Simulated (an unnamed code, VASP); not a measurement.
# Two plane-wave programs on Sn

File INCAR:

```
SYSTEM = Sn
ALGO = Normal
EDIFF = 1E-6
ENCUT = 520
GGA = PE
ISIF = 2
ISMEAR = 0
LASPH = .True.
LCHARG = .False.
LREAL = .False.
LWAVE = .False.
NBANDS = 21
NELM = 80
PREC = Accurate
SIGMA = 0.1
```

KPOINTS

```
k-points
0
Gamma
  12 12 12
  0 0 0
```

The input POSCAR:

```
Sn
1.0
    0.0000000000      3.2594011079      3.2594011079
    3.2594011079      0.0000000000      3.2594011079
    3.2594011079      3.2594011079      0.0000000000
Sn
2
Direct
    0.0000000000      0.0000000000      0.0000000000
    0.2500000000      0.2500000000      0.2500000000
```

Input for the unnamed code:

```yaml
crystal:
  lattice:
    - [0.0, 3.2594011079, 3.2594011079]
    - [3.2594011079, 0.0, 3.2594011079]
    - [3.2594011079, 3.2594011079, 0.0]
  atoms:
    - { symbol: Sn, position: [0.0, 0.0, 0.0] }
    - { symbol: Sn, position: [0.25, 0.25, 0.25] }
basis:
  ecutwfc: 420
kpoints:
  mp_grid: { grid: [12, 12, 12] }
hamiltonian:
  xc: pbe
scf:
  occupations: { method: gaussian, width: 0.1 }
output:
  forces: true
  stress: true
  eigenvalues: true
```

Alike in both runs: task single point; functional PBE; k mesh 12 × 12 × 12; occupations gaussian, width 0.1 eV; no spin polarisation.

|  | VASP | unnamed code |
| --- | --- | --- |
| version | VASP 6.6.1 | unnamed code |
| potentials or method | VASP PAW PBE potentials, release 64 (Sn_d) | scalar-relativistic, plane waves, PAW |
| plane-wave cutoff (eV) | 520 | 420 |
| valence electrons in the cell | 28 | 28 |

The unnamed code gave:

| Item | Value |
| --- | --- |
| gap on the k mesh at the Fermi level (eV) | none |
| pressure (GPa) | 2.6 |

**Question.** What did VASP give for the same quantities?

**Answer.** gap on the k mesh at the Fermi level (eV): none; pressure (GPa): 2.5.

A gap of «none» marks a metal or a gap that the smearing closes. The functional is the same, so the differences come from potentials, cutoffs and numerics.

Time and hardware:

- unnamed code: 5.3 s of wall time on 1 thread of an Arm Neoverse V1, started by `dft run input.yaml --threads 1 --pin off --max-ram 2560MiB --backend cpu --events-out ev --progress --plain --runs-dir out`.

Each run was timed once on a host shared with other jobs, which can slow it. A time includes anything else that the run computed. The unnamed code was a development build. These times show the scale of the cost.
